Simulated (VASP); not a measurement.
Wanted: the native input for a VASP 6.6.1 run.

```
Task                   : single point
Functional             : LDA
Potentials or basis    : VASP PAW LDA potentials, release 64 (Be, Cl)
Cutoff                 : 520 eV
k mesh                 : 6 × 4 × 1
Occupations            : gaussian, width 0.1 eV
Spin                   : no spin polarisation
Dipole correction      : yes
Further INCAR settings : LREAL = Auto; ALGO = Normal; EDIFF = 1e-07; NBANDS = 46
```

The structure of Be24Cl lies in POSCAR:

```
Be24Cl
1.0
    4.4524297778      0.0000000000      0.0000000000
    0.0000000000      7.0331519559      0.0000000000
    0.0000000000      0.0000000000     19.7998741415
Be Cl
24 1
Direct
    0.0000000000      0.3750000000      0.2020214862
    0.0000000000      0.8750000000      0.2020214862
    0.5000000000      0.3750000000      0.2020214862
    0.5000000000      0.8750000000      0.2020214862
    0.2500000000      0.1250000000      0.2344789088
    0.2500000000      0.6250000000      0.2344789088
    0.7500000000      0.1250000000      0.2344789088
    0.7500000000      0.6250000000      0.2344789088
    0.2500000000      0.3750000000      0.2993937541
    0.2500000000      0.8750000000      0.2993937541
    0.7500000000      0.3750000000      0.2993937541
    0.7500000000      0.8750000000      0.2993937541
    0.0000000000      0.1250000000      0.3261495625
    0.0000000000      0.6250000000      0.3261495625
    0.5000000000      0.1250000000      0.3261495625
    0.5000000000      0.6250000000      0.3261495625
    0.0000000000      0.3750000000      0.3969669015
    0.0000000000      0.8750000000      0.3969669015
    0.5000000000      0.3750000000      0.3969669015
    0.5000000000      0.8750000000      0.3969669015
    0.2500000000      0.1250000000      0.4191882273
    0.2500000000      0.6250000000      0.4191882273
    0.7500000000      0.1250000000      0.4191882273
    0.7500000000      0.6250000000      0.4191882273
    0.5000000000      0.1875000000      0.5052612386
```

The input as run:

INCAR

```
SYSTEM = Be24Cl
PREC     = Accurate       ! precision mode
ENCUT    = 520            ! plane-wave cutoff, eV
EDIFF    = 1E-7           ! SCF threshold, eV
ISMEAR   = 0              ! smearing method
SIGMA    = 0.1            ! smearing width, eV
LREAL    = Auto         
LASPH    = .TRUE.         ! aspherical terms in the spheres
NELM     = 80             ! most SCF steps
ALGO     = Normal         ! electronic algorithm
ISIF     = 2              ! what is computed and relaxed
LWAVE    = .FALSE.        ! write WAVECAR
LCHARG   = .FALSE.        ! write CHGCAR
LDIPOL   = .TRUE.       
IDIPOL   = 3            
DIPOL    = 0.5 0.5 0.321
NBANDS   = 46             ! bands
```

KPOINTS

```
regular mesh
0
G
  6 4 1
  0 0 0
```

Potentials or basis: VASP PAW LDA potentials, release 64 (Be, Cl).

Launch:

```bash
$ cat potpaw_LDA.64/Be/POTCAR potpaw_LDA.64/Cl/POTCAR > POTCAR
$ mpirun -np 1 vasp_std > vasp.out
```

Results of the run:

```yaml
Largest_force: 0.793 eV/Å
Band_gap_on_the_k_mesh: zero (an odd number of electrons rules out a gap without spin polarisation)
```

It took 24 min on 1 thread of Intel(R) Xeon(R) 6975P-C (Granite Rapids) (shared host), peak memory 0.58 GiB.
